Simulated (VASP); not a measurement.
# Al (Pm-3m) in VASP: notebook

Al is run at these levels: PBEsol, PBE, r2SCAN; tasks: single point.

Program: VASP 6.6.1. These are calculated values, not measurements. Logs are shortened: lines on timing, memory, paths and dates and some standing lists are left out, and cuts for length are marked.

## (1) The cell of the first run

The structure is cubic, space group Pm-3m (No. 221). Conventional cell: a = 2.722 Å, b = 2.722 Å, c = 2.722 Å, α = 90.00°, β = 90.00°, γ = 90.00°. Al (site symmetry m-3m) has 6 Al at 2.72 Å within 3.6 Å.

## (2) Single point, PBEsol

Contents of INCAR:

```
ALGO     = Normal         # electronic algorithm
EDIFF    = 1E-6           # SCF threshold, eV
ENCUT    = 500            # plane-wave cutoff, eV
GGA      = PS             # functional
GGA_COMPAT= F            
ISIF     = 2              # what is computed and relaxed
ISMEAR   = -1             # smearing method
LASPH    = T              # aspherical terms in the spheres
LCHARG   = F              # write CHGCAR
LREAL    = F              # projectors in reciprocal space
LWAVE    = F              # write WAVECAR
NBANDS   = 8              # bands
NELM     = 120            # most SCF steps
PREC     = Accurate       # precision mode
SIGMA    = 0.05           # smearing width, eV
```

Contents of KPOINTS:

```
k-points
0
Gamma
  15 15 15
```

Contents of POSCAR:

```
Al
1.0
    2.7215709975      0.0000000000      0.0000000000
    0.0000000000      2.7215709975      0.0000000000
    0.0000000000      0.0000000000      2.7215709975
Al
1
Direct
    0.0000000000      0.0000000000      0.0000000000
```

Potentials or basis: VASP PAW PBE potentials, release 64 (Al).

Launch:

```console
cat potpaw_PBE.64/Al/POTCAR > POTCAR
mpirun -np 1 vasp_std > vasp.out
```

OUTCAR:

```text
EDIFF = 1E-6
   ENCUT = 500
   GGA = PS
   ISIF = 2
   ISMEAR = -1
   LASPH = T
   LREAL = F
   NELM = 120
   PREC = Accurate

 ion  position               nearest neighbor table
   1  0.000  0.000  0.000-

  LATTYP: Found a simple cubic cell.
 ALAT       =     2.7215709975

  Lattice vectors:

 A1 = (   2.7215709975,   0.0000000000,   0.0000000000)
 A2 = (   0.0000000000,   2.7215709975,   0.0000000000)
 A3 = (   0.0000000000,   0.0000000000,   2.7215709975)

Analysis of symmetry for initial positions (statically):
=====================================================================
 Subroutine PRICEL returns:
 Original cell was already a primitive cell.

 Routine SETGRP: Setting up the symmetry group for a
 simple cubic supercell.

 Subroutine GETGRP returns: Found 48 space group operations
 (whereof 48 operations were pure point group operations)
 out of a pool of 48 trial point group operations.

The static configuration has the point symmetry O_h .

Analysis of symmetry for dynamics (positions and initial velocities):
=====================================================================
 Subroutine PRICEL returns:
 Original cell was already a primitive cell.

 Routine SETGRP: Setting up the symmetry group for a
 simple cubic supercell.

 Subroutine GETGRP returns: Found 48 space group operations
 (whereof 48 operations were pure point group operations)
 out of a pool of 48 trial point group operations.

The dynamic configuration has the point symmetry O_h .

 Subroutine INISYM returns: Found 48 space group operations
 (whereof 48 operations are pure point group operations),
 and found     1 'primitive' translations

----------------------------------------------------------------------------------------

                                     Primitive cell

  volume of cell :      20.1585

  direct lattice vectors                    reciprocal lattice vectors
     2.721570998  0.000000000  0.000000000     0.367434839  0.000000000  0.000000000
     0.000000000  2.721570998  0.000000000     0.000000000  0.367434839  0.000000000
     0.000000000  0.000000000  2.721570998     0.000000000  0.000000000  0.367434839

  length of vectors
     2.721570998  2.721570998  2.721570998     0.367434839  0.367434839  0.367434839

  position of ions in fractional coordinates (direct lattice)
     0.000000000  0.000000000  0.000000000

  ion indices of the primitive-cell ions
   primitive index   ion index
                 1           1

----------------------------------------------------------------------------------------

 KPOINTS: k-points

Automatic generation of k-mesh.
 Grid dimensions read from file:
 generate k-points for:   15   15   15

 Generating k-lattice:

  Cartesian coordinates                     Fractional coordinates (reciprocal lattice)
     0.024495656  0.000000000  0.000000000     0.066666667  0.000000000  0.000000000
     0.000000000  0.024495656  0.000000000     0.000000000  0.066666667  0.000000000
     0.000000000  0.000000000  0.024495656     0.000000000  0.000000000  0.066666667

  Length of vectors
     0.024495656  0.024495656  0.024495656

  Shift w.r.t. Gamma in fractional coordinates (k-lattice)
     0.000000000  0.000000000  0.000000000

 Subroutine IBZKPT returns following result:
 ===========================================

 Found    120 irreducible k-points:

 Following reciprocal coordinates:
            Coordinates               Weight
  0.000000  0.000000  0.000000      1.000000
  0.066667  0.000000  0.000000      6.000000
  0.133333  0.000000  0.000000      6.000000
  0.200000  0.000000  0.000000      6.000000
  0.266667  0.000000  0.000000      6.000000
  0.333333  0.000000  0.000000      6.000000
[... 16 lines left out ...]
  0.266667  0.200000  0.000000     24.000000
  0.333333  0.200000  0.000000     24.000000
 [... further k-points ...]
   k-points           NKPTS =    120   k-points in BZ     NKDIM =    120   number of bands    NBANDS=      8
   number of dos      NEDOS =    301   number of ions     NIONS =      1
   total plane-waves  NPLWV =   8000
   dimension x,y,z NGX =    20 NGY =   20 NGZ =   20
   dimension x,y,z NGXF=    40 NGYF=   40 NGZF=   40
   ions per type =               1
   NGX,Y,Z   is equivalent  to a cutoff of  12.22, 12.22, 12.22 a.u.
   NGXF,Y,Z  is equivalent  to a cutoff of  24.43, 24.43, 24.43 a.u.
 SYSTEM =  unknown system
   PREC   = accura    normal or accurate (medium, high low for compatibility)
   ISTART =      0    job   : 0-new  1-cont  2-samecut
   ICHARG =      2    charge: 1-file 2-atom 10-const
   ISPIN  =      1    spin polarized calculation?
   LNONCOLLINEAR =      F non collinear calculations
   LSORBIT =      F    spin-orbit coupling
   LASPH  =      T    aspherical Exc in radial PAW
   ENCUT  =  500.0 eV  36.75 Ry    6.06 a.u.   4.96  4.96  4.96*2*pi/ulx,y,z
   NELM   =    120;   NELMIN=  2; NELMDL= -5     # of ELM steps
   EDIFF  = 0.1E-05   stopping-criterion for ELM
   LREAL  =      F    real-space projection
   EDIFFG = 0.1E-04   stopping-criterion for IOM
   NSW    =      0    number of steps for IOM
   IBRION =     -1    ionic relax: 0-MD 1-quasi-New 2-CG
   NFREE  =      0    steps in history (QN), initial steepest desc. (CG)
   ISIF   =      2    stress and relaxation
   ISYM   =      2    0-nonsym 1-usesym 2-fastsym
   POTIM  = 0.5000    time-step for ionic-motion
   TEBEG  =    0.0;   TEEND  =   0.0 temperature during run
   PSTRESS=    0.0 pullay stress
   NELECT =       3.0000    total number of electrons
   NUPDOWN=      -1.0000    fix difference up-down
   EMIN   =  10.00;   EMAX   =-10.00  energy-range for DOS
   EFERMI =   0.00;   METHOD = LEGACY
   ISMEAR =    -1;   SIGMA  =   0.05  broadening in eV -4-tet -1-fermi 0-gaus
   EFERMI_NEDOS =   21; number of points for ismear=-14 and -15
   IALGO  =     38    algorithm
   IMIX   =      4    mixing-type and parameters
     AMIX     =   0.40;   BMIX     =  1.00
     AMIX_MAG =   1.60;   BMIX_MAG =  1.00
  volume/ion in A,a.u.               =      20.16       136.04
  Fermi-wavevector in a.u.,A,eV,Ry     =   0.867552  1.639436 10.240380  0.752647
  Thomas-Fermi vector in A             =   1.986103
   LORBIT       =      0    0 simple, 1 ext, 2 COOP (PROOUT), +10 PAW based schemes
   GGA     = PS    functional components
   LHFCALC =     F    Hartree Fock is set to
   AEXX    =    0.0000 exact exchange contribution
   IVDW    =     0    specifies the selected vdW correction
   LEPSILON=     F    determine dielectric tensor
   LRPA    =     F    only Hartree local field effects (RPA)
 non-spin polarized calculation
  energy-cutoff  :      500.00
  volume of cell :       20.16
 maximum number of plane-waves:       523
 NGX is ok and might be reduce to    20
   NGX =  9   NGY =  9   NGZ =  9

 number of electron       3.0000000 magnetization

 Free energy of the ion-electron system (eV)
  ---------------------------------------------------
  ext. energy  EPLUGINS =         0.00000000
  ---------------------------------------------------
  free energy    TOTEN  =        -3.69136862 eV

  energy without entropy =       -3.68858047  energy(sigma->0) =       -3.68997454

 E-fermi :   5.5768     XC(G=0):  -9.4911

 val. band max:        5.5052597744   @ k =   0.4000   0.4000   0.0667
 cond. band min:       5.6516764621   @ k =   0.4000   0.2667   0.2667
 fundamental gap:      0.1464166877
 Fermi energy:         5.5768326627

 k-point     1 :       0.0000    0.0000    0.0000
  band No.  band energies     occupation
      1      -3.9430      2.00000
      2      13.5934      0.00000
      3      13.5934      0.00000
      4      14.7191      0.00000
      5      14.7191      0.00000
      6      14.7191      0.00000
      7      20.9207      0.00000
      8      29.4920      0.00000

 k-point     2 :       0.0667    0.0000    0.0000
  band No.  band energies     occupation
      1      -3.8552      2.00000
      2      12.0930      0.00000
      3      13.6672      0.00000
      4      14.7929      0.00000
      5      14.7929      0.00000
      6      16.0428      0.00000
      7      21.2925      0.00000
      8      28.7664      0.00000

 k-point     3 :       0.1333    0.0000    0.0000
  band No.  band energies     occupation
      1      -3.5923      2.00000
      2      10.1304      0.00000
      3      13.8858      0.00000
      4      15.0139      0.00000
      5      15.0139      0.00000
      6      17.4385      0.00000
      7      22.4278      0.00000
      8      27.2439      0.00000

 k-point     4 :       0.2000    0.0000    0.0000
  band No.  band energies     occupation
      1      -3.1559      2.00000
      2       8.2042      0.00000
      3      14.2391      0.00000
      4      15.3815      0.00000
      5      15.3815      0.00000
      6      18.4927      0.00000
      7      24.1668      0.00000
      8      25.5568      0.00000

 k-point     5 :       0.2667    0.0000    0.0000
  band No.  band energies     occupation
      1      -2.5487      2.00000
      2       6.3756      0.00000
      3      14.7058      0.00000
      4      15.8935      0.00000
      5      15.8935      0.00000
      6      19.3867      0.00000
      7      23.9139      0.00000
      8      23.9139      0.00000
[... 177 lines left out ...]
 k-point    22 :       0.2000    0.2000    0.0000
  band No.  band energies     occupation
      1      -2.3719      2.00000
      2       8.3192      0.00000
      3       9.7058      0.00000
      4      16.0389      0.00000
      5      16.9671      0.00000
      6      20.8587      0.00000
      7      22.7196      0.00000
      8      25.3920      0.00000

 k-point    23 :       0.2667    0.2000    0.0000
  band No.  band energies     occupation
      1      -1.7673      2.00000
      2       6.9862      0.00000
      3       9.7650      0.00000
      4      16.5462      0.00000
      5      17.0136      0.00000
      6      19.6735      0.00000
      7      23.9301      0.00000
      8      24.4082      0.00000

 k-point    24 :       0.3333    0.2000    0.0000
  band No.  band energies     occupation
      1      -0.9980      2.00000
      2       5.3712      1.96780
      3      10.3693      0.00000
      4      16.2868      0.00000
      5      17.1893      0.00000
      6      19.5094      0.00000
      7      22.9612      0.00000
      8      24.2608      0.00000

 [... further k-points ...]
[... 5 lines left out ...]
  --------------------------------------------------------------------------------------
  -------------------------------------------------------------------------------------
  Total       -0.1573213     -0.1573213     -0.1573213     -0.0000000      0.0000000     -0.0000000
  in kB      -12.5037163    -12.5037163    -12.5037163     -0.0000000      0.0000000     -0.0000000
  external PRESSURE =     -12.5037163 kB  Pullay stress =       0.0000000 kB

 VOLUME and BASIS-vectors are now :
 -----------------------------------------------------------------------------
  energy-cutoff  :      500.00
  volume of cell :       20.16
      direct lattice vectors                 reciprocal lattice vectors
     2.721570998  0.000000000  0.000000000     0.367434839  0.000000000  0.000000000
     0.000000000  2.721570998  0.000000000     0.000000000  0.367434839  0.000000000
     0.000000000  0.000000000  2.721570998     0.000000000  0.000000000  0.367434839

 POSITION                                       TOTAL-FORCE (eV/Angst)
 -----------------------------------------------------------------------------------
      0.00000      0.00000      0.00000         0.000000      0.000000      0.000000
 -----------------------------------------------------------------------------------
    total drift:                               -0.000000      0.000000      0.000000

  FREE ENERGIE OF THE ION-ELECTRON SYSTEM (eV)
  ---------------------------------------------------
  free  energy   TOTEN  =        -3.6913686164 eV

  energy  without entropy=       -3.6885804713  energy(sigma->0) =       -3.68997454
```

Run time: 14 s. Hardware: 1 thread of Intel Xeon 8259CL, shared host; peak memory 0.12 GiB.

What came out:

- Free energy: -3.6914 eV
- Pressure: -1.3 GPa

Caveat: the PAW data sets were made with another functional, which shifts forces and pressure a little.

## (3) Single point, PBE

Contents of INCAR:

```
ALGO = Normal
EDIFF = 1E-6
ENCUT = 500
GGA = PE
GGA_COMPAT = F
ISIF = 2
ISMEAR = -1
LASPH = T
LCHARG = T
LELF = T
LREAL = F
LVHAR = T
LWAVE = F
NBANDS = 8
NELM = 120
PREC = Accurate
SIGMA = 0.05
```

KPOINTS is that of step 2.

POSCAR is that of step 2.

Potentials or basis: VASP PAW PBE potentials, release 64 (Al).

Launch:

```console
cat potpaw_PBE.64/Al/POTCAR > POTCAR
mpirun -np 1 vasp_std > vasp.out
```

Wall time 16 s (1 thread of Intel Xeon 8259CL, shared host); peak memory 0.12 GiB.

It converged, with:

```
Free energy : -3.3793 eV
Pressure    : 0.0 GPa
```

Levels at points of the mesh, in eV from the Fermi level:
```
           k point  band 1  band 2  band 3  band 4  band 5  band 6
(0.00, 0.00, 0.00)   -9.52    8.02    8.02    9.15    9.15    9.15
```

[end of part 1 of 2]
